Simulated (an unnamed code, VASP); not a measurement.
## One calculation of Pb2O, two programs

The input INCAR:

```
  PREC = Accurate
  ENCUT = 520
  EDIFF = 1E-7
  ISMEAR = 0
  SIGMA = 0.1
  LREAL = False
  LASPH = True
  NELM = 80
  ALGO = Normal
  ISIF = 2
  LWAVE = False
  LCHARG = False
  GGA = PS
  NBANDS = 43
```

File KPOINTS:

```
regular mesh
0
Gamma
  8 8 8
```

File POSCAR:

```
Pb2O
1.0
    5.3800000000      0.0000000000      0.0000000000
    0.0000000000      5.3800000000      0.0000000000
    0.0000000000      0.0000000000      5.3800000000
Pb O
4 2
Direct
    0.2500000000      0.2500000000      0.2500000000
    0.7500000000      0.7500000000      0.2500000000
    0.2500000000      0.7500000000      0.7500000000
    0.7500000000      0.2500000000      0.7500000000
    0.0000000000      0.0000000000      0.0000000000
    0.5000000000      0.5000000000      0.5000000000
```

Input for the unnamed code:

```yaml
crystal:
  lattice:
    - [5.38, 0.0, 0.0]
    - [0.0, 5.38, 0.0]
    - [0.0, 0.0, 5.38]
  atoms:
    - { symbol: Pb, position: [0.25, 0.25, 0.25] }
    - { symbol: Pb, position: [0.75, 0.75, 0.25] }
    - { symbol: Pb, position: [0.25, 0.75, 0.75] }
    - { symbol: Pb, position: [0.75, 0.25, 0.75] }
    - { symbol: O, position: [0.0, 0.0, 0.0] }
    - { symbol: O, position: [0.5, 0.5, 0.5] }
basis:
  ecutwfc: 420
kpoints:
  mp_grid: { grid: [8, 8, 8] }
hamiltonian:
  xc: pbesol
scf:
  occupations: { method: gaussian, width: 0.1 }
output:
  forces: true
  stress: true
  eigenvalues: true
  populations: true
```

Alike in both runs: task single point; functional PBEsol; k mesh 8 × 8 × 8; occupations gaussian, width 0.1 eV; no spin polarisation.

|  | VASP | unnamed code |
| --- | --- | --- |
| version | VASP 6.6.1 | unnamed code |
| potentials or method | VASP PAW PBE potentials, release 64 (Pb_d, O) | scalar-relativistic, plane waves, PAW |
| plane-wave cutoff (eV) | 520 | 420 |
| valence electrons in the cell | 68 | 68 |

|  | VASP | unnamed code | unnamed code less VASP |
| --- | --- | --- | --- |
| gap on the k mesh at the Fermi level (eV) | none | none | - |
| pressure (GPa) | 0.0 | 0.0 | 0.00 |

VASP's potentials were made for PBE, not for PBEsol. A gap of «none» marks a metal or a gap that the smearing closes.

Neither program's run includes spin-orbit coupling.

How long it took:

|  | unnamed code | VASP |
| --- | --- | --- |
| wall time | 13 s | not given |
| run on | 1 thread | 1 core |
| processor | Arm Neoverse V2 | Intel Xeon 8259CL |
| launch command | `dft run input.yaml --threads 1 --pin off --max-ram 2560MiB --backend cpu --events-out ev --progress --plain --runs-dir out` | `mpirun -np 1 vasp_std > vasp.out` |

Each run was timed once on a shared host, so it is rough. A time includes anything else that the run computed. The unnamed code was a development build. These times show the scale of the cost.
